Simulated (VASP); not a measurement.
Input of a VASP 6.6.1 run:

INCAR

```
SYSTEM = Si16HC16
PREC = Accurate
ENCUT = 520
EDIFF = 1E-6
ISMEAR = -1
SIGMA = 0.01
LREAL = Auto
LASPH = .TRUE.
NELM = 120
ALGO = Normal
ISIF = 2
LWAVE = .FALSE.
LCHARG = .FALSE.
GGA = PE
NBANDS = 86
NELECT = 130.0
GGA_COMPAT = .FALSE.
```

Contents of KPOINTS:

```
Automatic mesh
0
G
  1 1 1
  0 0 0
```

Contents of POSCAR:

```
Si16HC16
1.0
    6.1882622200      0.0000000600      0.0000000000
   -3.0941311600      5.3591922600      0.0000000000
    0.0000000000      0.0000000000     10.1293014700
Si C H
16 16 1
Direct
    0.3333119666      0.1666224940      0.9431003735
    0.1661962720      0.3337525327      0.4363936658
    0.0003296589      0.0001580462      0.6886567668
    0.0034088146      0.0016901800      0.1862870807
    0.3449551311      0.6724300612      0.9358071757
    0.1661645545      0.8323864444      0.4363995892
   -0.0000410867      0.4999535135      0.6870499432
   -0.0000457833      0.4999425044      0.1834243956
    0.8274403188      0.1549403175      0.9358037203
    0.6675398055      0.3337338676      0.4363799432
    0.4997771036      0.0001418068      0.6886443276
    0.4982113781      0.0016685294      0.1863000134
    0.8274513856      0.6724864076      0.9357940454
    0.6666336420      0.8332945980      0.4367611146
    0.4997973801      0.4995916997      0.6886357387
    0.4982599850      0.4965188486      0.1863007045
    0.3333155155      0.1666392875      0.7504397043
    0.1660903731      0.3338771784      0.2482887895
    0.0006714344      0.0003244892      0.4983762222
    0.0062789887      0.0031204329      0.0009533728
    0.3321396809      0.6660039064      0.7455594073
    0.1660108447      0.8321326748      0.2482959963
   -0.0000335698      0.4999607907      0.4970263759
   -0.0000644119      0.4999382127     -0.0050762632
    0.8338654530      0.1678051293      0.7455840881
    0.6677789110      0.3338488103      0.2482820763
    0.4995945189      0.0002940686      0.4983473949
    0.4967830641      0.0030573582      0.0009812128
    0.8338763809      0.6660262922      0.7455783622
    0.6666252627      0.8333082195      0.2471033178
    0.4996304305      0.4992500437      0.4983431498
    0.4968231013      0.4936437884      0.0009864451
    0.6666343268      0.8332975835      0.8848649659
```

Potentials or basis: VASP PAW PBE potentials, release 64 (Si, C, H).

Launch:

```bash
$ cat potpaw_PBE.64/Si/POTCAR potpaw_PBE.64/C/POTCAR potpaw_PBE.64/H/POTCAR > POTCAR
$ mpirun -np 1 vasp_gam > vasp.out
```

(1) What does it give for the largest force?

## Answers

(1) 0.019 eV/Å.

Caveat: the k points lie up to 1.17 Å⁻¹ apart, too coarse for converged energies, forces and pressures; the cell carries a net charge on a neutralising background, which shifts energy and pressure.

Run time: the PBE single point behind this (33 atoms in its input) took 89 s of wall time on one MPI rank of Intel Xeon (Emerald Rapids). The host was shared, so the time is rough.
